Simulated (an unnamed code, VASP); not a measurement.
**Hf3SnS4 in VASP and in the unnamed code**

```
Hf Sn S
1.0
    -3.27748    3.27748    3.27748
     3.27748   -3.27748    3.27748
     3.27748    3.27748   -3.27748
Hf Sn S
3 1 4
Direct
  0.50000 0.00000 0.50000
  0.00000 0.50000 0.50000
  0.50000 0.50000 0.00000
  0.00000 0.00000 0.00000
  0.00000 0.00000 0.49959
  0.00000 0.49959 0.00000
  0.49959 0.00000 0.00000
  0.50041 0.50041 0.50041
```

Change from the starting cell: species swapped into the Na3SbSe4 type (I-43m, No. 217).

Alike in both runs: functional PBE; k mesh 3 × 3 × 3; occupations gaussian, width 0.15 eV; no spin polarisation.

The unnamed code relaxed the structure, and its values are those at the end. VASP's run is a single point on that final structure, the one shown.

|  | VASP | unnamed code |
| --- | --- | --- |
| version | VASP 6.6.1 | unnamed code |
| potentials or method | VASP PAW PBE potentials, release 64 (Hf_pv, Sn_d, S) | scalar-relativistic, plane waves, PAW |
| plane-wave cutoff (eV) | 500 | 420 |
| valence electrons in the cell | 68 | 116 |

The unnamed code gave:

```
gap on the k mesh at the Fermi level (eV) : none
pressure (GPa)                            : 0.5
rms of the force components (eV/Å)        : 0.007
```

Which values does VASP return?

gap on the k mesh at the Fermi level (eV): none; pressure (GPa): -0.2; rms of the force components (eV/Å): 0.007.

A gap of «none» marks a metal or a gap that the smearing closes. With one functional, cell and mesh, what is left measures potentials, basis and numerics. VASP's potentials hold 68 valence electrons a cell and the unnamed code's 116, so a difference there can come from the potentials and not from the codes.

The k mesh is coarse, so the values compare programs but aren't converged. Spin-orbit coupling is off throughout.

Cost of the runs:

|  | VASP | unnamed code |
| --- | --- | --- |
| wall time | not given | 33 s |
| run on | 1 core | 1 thread |
| processor | Intel Xeon 8259CL | Intel Xeon at 2.7 GHz |
| launch command | `mpirun -np 1 vasp_std > vasp.out` | `dft run input.yaml --threads 1 --pin off --max-ram 2560MiB --backend cpu --events-out ev --progress --plain --runs-dir out` |

Each time is that of a single run on a host shared with other jobs, which can slow it. The unnamed code's time covers its whole relaxation, of 6 steps. The unnamed code was a development build. These times show the scale of the cost.
